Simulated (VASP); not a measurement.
A run of VASP 6.6.1 is set up as follows.

INCAR

```
ALGO = Normal
DIPOL = 0.5 0.5 0.651
EDIFF = 1E-6
ENCUT = 410
GGA = PE
GGA_COMPAT = False
IDIPOL = 3
ISIF = 2
ISMEAR = 0
IVDW = 12
LASPH = True
LCHARG = False
LDIPOL = True
LREAL = False
LWAVE = False
NBANDS = 17
NELM = 120
NELMDL = -8
PREC = Accurate
SIGMA = 0.05
```

The input KPOINTS:

```
k-points
0
Gamma
  3 3 1
```

The input POSCAR:

```
GeH4
1.0
    5.1260959497      0.0000000000      0.0000000000
    0.0000000000      5.2021810367      0.0000000000
    0.0000000000      0.0000000000     30.1919087171
Ge H
1 4
Direct
   -0.0872460446      1.2014282481      0.6467521731
   -0.1112613413      0.7320439044      0.6085756645
    0.1044180800      1.3633045591      0.6750141529
   -0.2245354494      1.0150874547      0.6790438520
   -0.3289881176      1.4090533042      0.6448266191
```

Potentials or basis: VASP PAW PBE potentials, release 64 (Ge_d, H).

Command:

```sh
$ cat potpaw_PBE.64/Ge_d/POTCAR potpaw_PBE.64/H/POTCAR > POTCAR
$ mpirun -np 1 vasp_std > vasp.out
```

Q: Predict the gap between the frontier levels.

A: 1.38 eV, indirect (least direct gap 1.56 eV).

Q: What does it give for the dispersion energy per atom?

A: -0.025 eV.

Forces on the atoms (eV/Å):
```
Ge  -1.747 -0.540  0.487
H    0.300  1.566  0.377
H    0.602 -0.357 -0.421
H    0.127 -0.049  0.300
H    0.717 -0.619 -0.743
```

Timing: the PBE+D3(BJ) single point behind this (5 atoms in its input) needed 2 min of wall time on one MPI rank of Intel Xeon 6975P-C. The host was shared with other jobs, which can slow a run.
